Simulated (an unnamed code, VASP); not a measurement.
# Mo: VASP beside the unnamed code

POSCAR

```
Mo
1.0
    2.8038981571      0.0000000000      0.0000000000
   -1.4019490786      2.4282470337      0.0000000000
    0.0000000000      0.0000000000      2.5551807000
Mo
1
Direct
    0.0000000000      0.0000000000      0.5000000000
```

INCAR.step1

```
  PREC = Accurate
  ENCUT = 520
  ISMEAR = 0
  SIGMA = 0.15
  LREAL = False
  LASPH = True
  NELM = 100
  NBANDS = 13
  GGA = PE
  ALGO = Normal
  EDIFF = 1E-4
  LWAVE = True
  LCHARG = False
```

File INCAR.step2:

```
  PREC = Accurate
  ENCUT = 520
  EDIFF = 1E-7
  ISMEAR = 0
  SIGMA = 0.15
  LREAL = False
  LASPH = True
  NELM = 100
  ALGO = Normal
  ISIF = 2
  LWAVE = False
  LCHARG = False
  METAGGA = R2SCAN
  LMIXTAU = True
  NBANDS = 13
  ISTART = 1
```

KPOINTS

```
Automatic mesh
0
Gamma
  18 18 18
```

Input for the unnamed code:

```yaml
crystal:
  lattice:
    - [2.8038981571, 0.0, 0.0]
    - [-1.4019490786, 2.4282470337, 0.0]
    - [0.0, 0.0, 2.5551807]
  atoms:
    - { symbol: Mo, position: [0.0, 0.0, 0.5] }
basis:
  ecutwfc: 500
kpoints:
  mp_grid: { grid: [18, 18, 18] }
hamiltonian:
  xc: r2scan
scf:
  occupations: { method: gaussian, width: 0.15 }
output:
  forces: true
  stress: true
  eigenvalues: true
```

Change from the starting cell: strain +0.0250 x Voigt [1, 1, 0, 0, 0, 0], atoms carried along.

Alike in both runs: task single point; functional r2SCAN; k mesh 18 × 18 × 18; occupations gaussian, width 0.15 eV; no spin polarisation.

|  | VASP | unnamed code |
| --- | --- | --- |
| version | VASP 6.6.1 | unnamed code |
| potentials or method | VASP PAW PBE potentials, release 64 (Mo_sv) | scalar-relativistic, plane waves, PAW |
| plane-wave cutoff (eV) | 520 | 500 |
| valence electrons in the cell | 14 | 14 |

The unnamed code gave:

```
gap on the k mesh at the Fermi level (eV)                     : none
pressure (GPa)                                                : -9.5
traceless stress, the component that is largest in VASP (GPa) : 1.84
```

Question: What did VASP give for the same quantities?

Answer: gap on the k mesh at the Fermi level (eV): none; pressure (GPa): -8.6; traceless stress, the component that is largest in VASP (GPa): 2.07.

VASP's potentials were made for PBE, not for r2SCAN. A gap of «none» marks a metal or a gap that the smearing closes. The functional is the same, so the differences come from potentials, cutoffs and numerics.

Time and hardware:

- unnamed code: 10 s of wall time on 1 thread of an AMD EPYC 7R43 (Zen 3), started by `dft run input.yaml --threads 1 --pin off --max-ram 2560MiB --backend cpu --events-out ev --progress --plain --runs-dir out`.

Each run was timed once on a host shared with other jobs, which can slow it. A run may also have computed things that aren't shown. The unnamed code was a development build. These times show the scale of the cost.
